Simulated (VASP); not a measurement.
A run of VASP 6.6.1:

INCAR

```
PREC = Accurate
ENCUT = 520
EDIFF = 1E-7
ISMEAR = 0
SIGMA = 0.1
LREAL = F
LASPH = T
NELM = 100
ALGO = Normal
ISIF = 2
LWAVE = F
LCHARG = F
LDIPOL = T
IDIPOL = 3
DIPOL = 0.5 0.5 0.343
GGA = PE
NBANDS = 44
```

The input KPOINTS:

```
regular mesh
0
Gamma
  6 6 1
```

File POSCAR:

```
Ta6Si
1.0
    4.6937283334      0.0000000000      0.0000000000
   -2.3468641667      4.0648879751      0.0000000000
    0.0000000000      0.0000000000     19.9881921067
Ta Si
6 1
Direct
    0.6666666667      0.3333333333      0.2001181487
    0.3333333333      0.6666666667      0.2480516125
    0.0000000000      0.0000000000      0.2959850764
    0.6666666667      0.3333333333      0.3401842440
    0.3333333333      0.6666666667      0.3819724415
    0.0000000000      0.0000000000      0.4246603225
    0.0000000000      0.6666666667      0.5123572395
```

Potentials or basis: VASP PAW PBE potentials, release 64 (Ta_pv, Si).

Command:

```sh
$ cat potpaw_PBE.64/Ta_pv/POTCAR potpaw_PBE.64/Si/POTCAR > POTCAR
$ mpirun -np 1 vasp_std > vasp.out
```

Hardware: 1 thread of Intel(R) Xeon(R) Platinum 8488C (Sapphire Rapids) (shared host).

**Question.** Estimate the wall time of this run.

**Answer.** Wall time 12 min on 1 thread of Intel(R) Xeon(R) Platinum 8488C (Sapphire Rapids), with other jobs on the host, peak memory 0.6 GiB. Counts: scf iterations 33, k points 20.
